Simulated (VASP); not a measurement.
# Hf2Cl5 (R-3m) in VASP: single point with PBE

Aim: the single point of Hf2Cl5 with PBE.

Everything below comes from runs of VASP 6.6.1. Logs are shortened: lines on timing, memory, paths and dates and some standing lists are left out, and cuts for length are marked.

## Step 1: The cell of the first run

The structure is trigonal, space group R-3m (No. 166). The conventional cell has a = 4.437 Å, b = 4.437 Å, c = 26.193 Å, α = 90.00°, β = 90.00°, γ = 120.00°. Hf (site symmetry 3m) has 9 Cl at 2.64 to 3.55 Å and 1 Hf at 3.10 Å within 3.6 Å. Cl (site symmetry -3m) has 8 Cl at 3.18 to 3.46 Å and 6 Hf at 3.81 Å within 4.2 Å. Cl (site symmetry 3m) has 3 Hf at 2.72 Å and 7 Cl at 3.01 to 3.38 Å within 3.6 Å. Within 3.6 Å of Cl (site symmetry 3m) lie 6 Hf at 2.64 to 3.55 Å and 8 Cl at 3.01 to 3.46 Å.

The cell was generated, and may not be a known phase.

## Step 2: Single point, PBE

INCAR reads:

```
SYSTEM = Hf2Cl5
PREC     = Accurate       ! precision mode
ENCUT    = 500            ! plane-wave cutoff, eV
EDIFF    = 1E-6           ! SCF threshold, eV
ISMEAR   = 0              ! smearing method
SIGMA    = 0.2            ! smearing width, eV
LREAL    = .FALSE.        ! projectors in reciprocal space
LASPH    = .TRUE.         ! aspherical terms in the spheres
NELM     = 120            ! most SCF steps
ALGO     = Normal         ! electronic algorithm
ISIF     = 2              ! what is computed and relaxed
LWAVE    = .FALSE.        ! write WAVECAR
LCHARG   = .FALSE.        ! write CHGCAR
GGA      = PE             ! functional
NBANDS   = 36             ! bands
GGA_COMPAT= .FALSE.
```

KPOINTS reads:

```
regular mesh
0
G
  4 4 4
  0 0 0
```

POSCAR reads:

```
Hf2Cl5
1.0
    2.2182797756      1.2807244256      8.7308563123
   -2.2182797756      1.2807244256      8.7308563123
    0.0000000000     -2.5614488512      8.7308563123
Hf Cl
2 5
Direct
    0.0592175470      0.0592175470      0.0592175470
    0.9407824530      0.9407824530      0.9407824530
    0.5000000000      0.5000000000      0.5000000000
    0.2388096884      0.2388096884      0.2388096884
    0.7611903116      0.7611903116      0.7611903116
    0.3677382412      0.3677382412      0.3677382412
    0.6322617588      0.6322617588      0.6322617588
```

Potentials or basis: VASP PAW PBE potentials, release 64 (Hf_pv, Cl).

The run is started by

```sh
> cat potpaw_PBE.64/Hf_pv/POTCAR potpaw_PBE.64/Cl/POTCAR > POTCAR
> mpirun -np 1 vasp_std > vasp.out
```

OUTCAR:

```text
SYSTEM = Hf2Cl5
   PREC = Accurate
   ENCUT = 500
   EDIFF = 1E-6
   ISMEAR = 0
   LREAL = .FALSE.
   LASPH = .TRUE.
   NELM = 120
   ISIF = 2
   GGA = PE

 ion  position               nearest neighbor table
   1  0.059  0.059  0.059-   6 2.64   6 2.64   6 2.64   5 2.72   5 2.72   5 2.72   2 3.10
   2  0.941  0.941  0.941-   7 2.64   7 2.64   7 2.64   4 2.72   4 2.72   4 2.72   1 3.10
   3  0.500  0.500  0.500-
   4  0.239  0.239  0.239-   2 2.72   2 2.72   2 2.72
   5  0.761  0.761  0.761-   1 2.72   1 2.72   1 2.72
   6  0.368  0.368  0.368-   1 2.64   1 2.64   1 2.64
   7  0.632  0.632  0.632-   2 2.64   2 2.64   2 2.64

  LATTYP: Found a trigonal (rhomboedric) cell.
 ALAT       =     9.0988390558
 COS(alpha) =     0.8811249620

  Lattice vectors:

 A1 = (   2.2182797756,   1.2807244256,   8.7308563123)
 A2 = (  -2.2182797756,   1.2807244256,   8.7308563123)
 A3 = (   0.0000000000,  -2.5614488512,   8.7308563123)

Analysis of symmetry for initial positions (statically):
=====================================================================
 Subroutine PRICEL returns:
 Original cell was already a primitive cell.

 Routine SETGRP: Setting up the symmetry group for a
 trigonal (rhombohedral) supercell.

 Subroutine GETGRP returns: Found 12 space group operations
 (whereof 12 operations were pure point group operations)
 out of a pool of 12 trial point group operations.

The static configuration has the point symmetry D_3d.

Analysis of symmetry for dynamics (positions and initial velocities):
=====================================================================
 Subroutine PRICEL returns:
 Original cell was already a primitive cell.

 Routine SETGRP: Setting up the symmetry group for a
 trigonal (rhombohedral) supercell.

 Subroutine GETGRP returns: Found 12 space group operations
 (whereof 12 operations were pure point group operations)
 out of a pool of 12 trial point group operations.

The dynamic configuration has the point symmetry D_3d.

 Subroutine INISYM returns: Found 12 space group operations
 (whereof 12 operations are pure point group operations),
 and found     1 'primitive' translations

----------------------------------------------------------------------------------------

                                     Primitive cell

  volume of cell :     148.8264

  direct lattice vectors                    reciprocal lattice vectors
     2.218279776  1.280724426  8.730856312     0.225399882  0.130134683  0.038178768
    -2.218279776  1.280724426  8.730856312    -0.225399882  0.130134683  0.038178768
     0.000000000 -2.561448851  8.730856312     0.000000000 -0.260269365  0.038178768

  length of vectors
     9.098839056  9.098839056  9.098839056     0.263054673  0.263054673  0.263054673

  position of ions in fractional coordinates (direct lattice)
     0.059217547  0.059217547  0.059217547
     0.940782453  0.940782453  0.940782453
     0.500000000  0.500000000  0.500000000
     0.238809688  0.238809688  0.238809688
     0.761190312  0.761190312  0.761190312
     0.367738241  0.367738241  0.367738241
     0.632261759  0.632261759  0.632261759

  ion indices of the primitive-cell ions
   primitive index   ion index
                 1           1
                 2           2
                 3           3
                 4           4
                 5           5
                 6           6
                 7           7

----------------------------------------------------------------------------------------

 KPOINTS: regular mesh

Automatic generation of k-mesh.
 Grid dimensions read from file:
 generate k-points for:    4    4    4

 Generating k-lattice:

  Cartesian coordinates                     Fractional coordinates (reciprocal lattice)
     0.056349971  0.032533671  0.009544692     0.250000000 -0.000000000  0.000000000
    -0.056349971  0.032533671  0.009544692    -0.000000000  0.250000000  0.000000000
     0.000000000 -0.065067341  0.009544692     0.000000000  0.000000000  0.250000000

  Length of vectors
     0.065763668  0.065763668  0.065763668

  Shift w.r.t. Gamma in fractional coordinates (k-lattice)
     0.000000000  0.000000000  0.000000000

 Subroutine IBZKPT returns following result:
 ===========================================

 Found     13 irreducible k-points:

 Following reciprocal coordinates:
            Coordinates               Weight
  0.000000  0.000000  0.000000      1.000000
  0.250000 -0.000000  0.000000      6.000000
  0.500000 -0.000000  0.000000      3.000000
  0.250000  0.250000  0.000000      6.000000
  0.500000  0.250000 -0.000000     12.000000
 -0.250000  0.250000  0.000000      6.000000
  0.500000  0.500000  0.000000      3.000000
  0.250000  0.250000  0.250000      2.000000
  0.500000  0.250000  0.250000      6.000000
 -0.250000  0.250000  0.250000      6.000000
  0.500000  0.500000  0.250000      6.000000
 -0.250000  0.500000  0.250000      6.000000
  0.500000  0.500000  0.500000      1.000000
   k-points           NKPTS =     13   k-points in BZ     NKDIM =     13   number of bands    NBANDS=     36
   number of dos      NEDOS =    301   number of ions     NIONS =      7
   total plane-waves  NPLWV = 343000
   dimension x,y,z NGX =    70 NGY =   70 NGZ =   70
   dimension x,y,z NGXF=   140 NGYF=  140 NGZF=  140
   ions per type =               2   5
   NGX,Y,Z   is equivalent  to a cutoff of  12.79, 12.79, 12.79 a.u.
   NGXF,Y,Z  is equivalent  to a cutoff of  25.58, 25.58, 25.58 a.u.
 SYSTEM =  Hf2Cl5
   PREC   = accura    normal or accurate (medium, high low for compatibility)
   ISTART =      0    job   : 0-new  1-cont  2-samecut
   ICHARG =      2    charge: 1-file 2-atom 10-const
   ISPIN  =      1    spin polarized calculation?
   LNONCOLLINEAR =      F non collinear calculations
   LSORBIT =      F    spin-orbit coupling
   LASPH  =      T    aspherical Exc in radial PAW
   ENCUT  =  500.0 eV  36.75 Ry    6.06 a.u.  16.59 16.59 16.59*2*pi/ulx,y,z
   NELM   =    120;   NELMIN=  2; NELMDL= -5     # of ELM steps
   EDIFF  = 0.1E-05   stopping-criterion for ELM
   LREAL  =      F    real-space projection
   EDIFFG = 0.1E-04   stopping-criterion for IOM
   NSW    =      0    number of steps for IOM
   IBRION =     -1    ionic relax: 0-MD 1-quasi-New 2-CG
   NFREE  =      0    steps in history (QN), initial steepest desc. (CG)
   ISIF   =      2    stress and relaxation
   ISYM   =      2    0-nonsym 1-usesym 2-fastsym
   POTIM  = 0.5000    time-step for ionic-motion
   TEBEG  =    0.0;   TEEND  =   0.0 temperature during run
   PSTRESS=    0.0 pullay stress
   NELECT =      55.0000    total number of electrons
   NUPDOWN=      -1.0000    fix difference up-down
   EMIN   =  10.00;   EMAX   =-10.00  energy-range for DOS
   EFERMI =   0.00;   METHOD = LEGACY
   ISMEAR =     0;   SIGMA  =   0.20  broadening in eV -4-tet -1-fermi 0-gaus
   EFERMI_NEDOS =   21; number of points for ismear=-14 and -15
   IALGO  =     38    algorithm
   IMIX   =      4    mixing-type and parameters
     AMIX     =   0.40;   BMIX     =  1.00
     AMIX_MAG =   1.60;   BMIX_MAG =  1.00
  volume/ion in A,a.u.               =      21.26       143.48
  Fermi-wavevector in a.u.,A,eV,Ry     =   1.174814  2.220076 18.778589  1.380187
  Thomas-Fermi vector in A             =   2.311205
   LORBIT       =      0    0 simple, 1 ext, 2 COOP (PROOUT), +10 PAW based schemes
   GGA     = PE    functional components
   LHFCALC =     F    Hartree Fock is set to
   AEXX    =    0.0000 exact exchange contribution
   IVDW    =     0    specifies the selected vdW correction
   LEPSILON=     F    determine dielectric tensor
   LRPA    =     F    only Hartree local field effects (RPA)
 non-spin polarized calculation
 Gauss-broadening in eV      SIGMA  =   0.20
  energy-cutoff  :      500.00
  volume of cell :      148.83
 maximum number of plane-waves:      3788
 NGX is ok and might be reduce to    70

 number of electron      55.0000000 magnetization

 Free energy of the ion-electron system (eV)
  ---------------------------------------------------
  ext. energy  EPLUGINS =         0.00000000
  ---------------------------------------------------
  free energy    TOTEN  =       -35.50220447 eV

  energy without entropy =      -35.44232473  energy(sigma->0) =      -35.47226460

 E-fermi :   5.1542     XC(G=0):  -9.8997

 val. band max:        5.0617566021   @ k =   0.5000   0.5000   0.2500
 cond. band min:       5.2533461674   @ k =   0.5000  -0.0000   0.0000
 fundamental gap:      0.1915895654
 Fermi energy:         5.1542003086

 k-point     1 :       0.0000    0.0000    0.0000
  band No.  band energies     occupation
      1     -27.5926      2.00000
      2     -27.5926      2.00000
      3     -27.5681      2.00000
      4     -27.5681      2.00000
      5     -27.2768      2.00000
      6     -27.0474      2.00000
[... 28 lines left out ...]
     35       8.8057      0.00000
     36       8.9186      0.00000

 k-point     2 :       0.2500   -0.0000    0.0000
  band No.  band energies     occupation
      1     -27.6097      2.00000
      2     -27.5958      2.00000
      3     -27.5836      2.00000
      4     -27.5710      2.00000
      5     -27.2745      2.00000
      6     -27.0459      2.00000
[... 28 lines left out ...]
     35       8.0215      0.00000
     36       8.2937      0.00000

 k-point     3 :       0.5000   -0.0000    0.0000
  band No.  band energies     occupation
      1     -27.6267      2.00000
      2     -27.5991      2.00000
      3     -27.5990      2.00000
      4     -27.5740      2.00000
      5     -27.2722      2.00000
      6     -27.0444      2.00000
[... 28 lines left out ...]
     35       7.5979      0.00000
     36       8.3684      0.00000
[... 313 lines left out ...]
 k-point    12 :      -0.2500    0.5000    0.2500
  band No.  band energies     occupation
      1     -27.6198      2.00000
      2     -27.6061      2.00000
      3     -27.5927      2.00000
      4     -27.5802      2.00000
      5     -27.2722      2.00000
      6     -27.0444      2.00000
[... 28 lines left out ...]
     35       7.6557      0.00000
     36       7.7349      0.00000

 k-point    13 :       0.5000    0.5000    0.5000
  band No.  band energies     occupation
      1     -27.5926      2.00000
      2     -27.5926      2.00000
      3     -27.5681      2.00000
      4     -27.5681      2.00000
      5     -27.2767      2.00000
      6     -27.0475      2.00000
[... 28 lines left out ...]
     35       8.7983      0.00000
     36       8.8005      0.00000

------------------------ aborting loop because EDIFF is reached ----------------------------------------

  FORCE on cell =-STRESS in cart. coord.  units (eV):
  Direction    XX          YY          ZZ          XY          YZ          ZX
  --------------------------------------------------------------------------------------
  -------------------------------------------------------------------------------------
  Total       -0.3815438     -0.3815438      0.0752782      0.0000000     -0.0000000      0.0000000
  in kB       -4.1074741     -4.1074741      0.8104003      0.0000000     -0.0000000      0.0000000
  external PRESSURE =      -2.4681826 kB  Pullay stress =       0.0000000 kB

 VOLUME and BASIS-vectors are now :
 -----------------------------------------------------------------------------
  energy-cutoff  :      500.00
  volume of cell :      148.83
      direct lattice vectors                 reciprocal lattice vectors
     2.218279776  1.280724426  8.730856312     0.225399882  0.130134683  0.038178768
    -2.218279776  1.280724426  8.730856312    -0.225399882  0.130134683  0.038178768
     0.000000000 -2.561448851  8.730856312     0.000000000 -0.260269365  0.038178768

 POSITION                                       TOTAL-FORCE (eV/Angst)
 -----------------------------------------------------------------------------------
      0.00000      0.00000      1.55106         0.000000     -0.000000      0.039326
      0.00000      0.00000     24.64151         0.000000      0.000000     -0.039326
      0.00000      0.00000     13.09628         0.000000      0.000000     -0.000000
      0.00000      0.00000      6.25504         0.000000     -0.000000      0.069389
      0.00000      0.00000     19.93753         0.000000      0.000000     -0.069389
      0.00000      0.00000      9.63201         0.000000      0.000000      0.032121
      0.00000      0.00000     16.56056         0.000000      0.000000     -0.032121
 -----------------------------------------------------------------------------------
    total drift:                               -0.000000      0.000000     -0.000000

  FREE ENERGIE OF THE ION-ELECTRON SYSTEM (eV)
  ---------------------------------------------------
  free  energy   TOTEN  =       -35.5022044727 eV

  energy  without entropy=      -35.4423247274  energy(sigma->0) =      -35.47226460
```

Wall time 5 min (1 thread of Intel Xeon 8481C, shared host); peak memory 0.65 GiB.

Results:

```yaml
Free_energy: -35.5022 eV
Pressure: -0.2 GPa
Largest_force: 0.069 eV/Å
Band_gap_on_the_k_mesh: zero (an odd number of electrons rules out a gap without spin polarisation)
```

Forces on the atoms (eV/Å):
```
Hf   0.000  0.000  0.039
Hf   0.000  0.000 -0.039
Cl   0.000  0.000  0.000
Cl   0.000  0.000  0.069
Cl   0.000  0.000 -0.069
Cl   0.000  0.000  0.032
Cl   0.000  0.000 -0.032
```

Stress tensor (GPa, compression positive):
```
-0.41  0.00  0.00
 0.00 -0.41  0.00
 0.00  0.00  0.08
```

Caveat: the k points lie up to 0.41 Å⁻¹ apart, too coarse for converged energies and pressures of a metal; spin-orbit coupling is left out, which moves the levels of the heavy elements; an odd number of electrons without spin polarisation forces a metal; a magnetic or distorted state may lie lower.

The gap in the log of VASP goes by the Fermi energy; the results here count the filled bands.